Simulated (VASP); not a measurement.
Crystal: Mg.

```
CELL_PARAMETERS angstrom
0.00000 3.42753 3.42753
3.42753 0.00000 3.42753
3.42753 3.42753 0.00000
ATOMIC_POSITIONS crystal
Mg 0.00000 0.00000 0.00000
Mg 0.25000 0.25000 0.25000
```

This isn't the form of Mg at room conditions, which is hcp.

Base run:

```yaml
Program: VASP 6.6.1
Functional: PBE
Potentials_or_basis: VASP PAW PBE potentials, release 64 (Mg)
Cutoff: 520 eV
k_mesh: 9 × 9 × 9
Occupations: fermi-dirac, width 0.08 eV
Spin: no spin polarisation
```

Its results: band gap on the k mesh zero (bands 2 and 3 overlap by 3.64 eV); pressure 0.0 GPa.

**Question.** The run is repeated on the same cell with these changes: functional from PBE to PBEsol; further incar settings from ALGO = Normal; EDIFF = 1e-06; NBANDS = 9 to ALGO = Normal; EDIFF = 1e-08; NBANDS = 9. What comes out?

**Answer.** Band gap on the k mesh zero (bands 2 and 3 overlap by 3.68 eV); pressure -0.4 GPa.

Caveats: the PAW data sets were made with another functional, which shifts forces and pressure a little (at least some runs).

Run times: of two timed runs behind this (inputs of 2 atoms), the shorter took 17 s of wall time and the longer 20 s, on one MPI rank of AMD EPYC 7R13 (Zen 3). Of these: PBE single point, 17 s. Launch command: `mpirun -np 1 vasp_std > vasp.out`. The hosts were shared, so the times are rough.
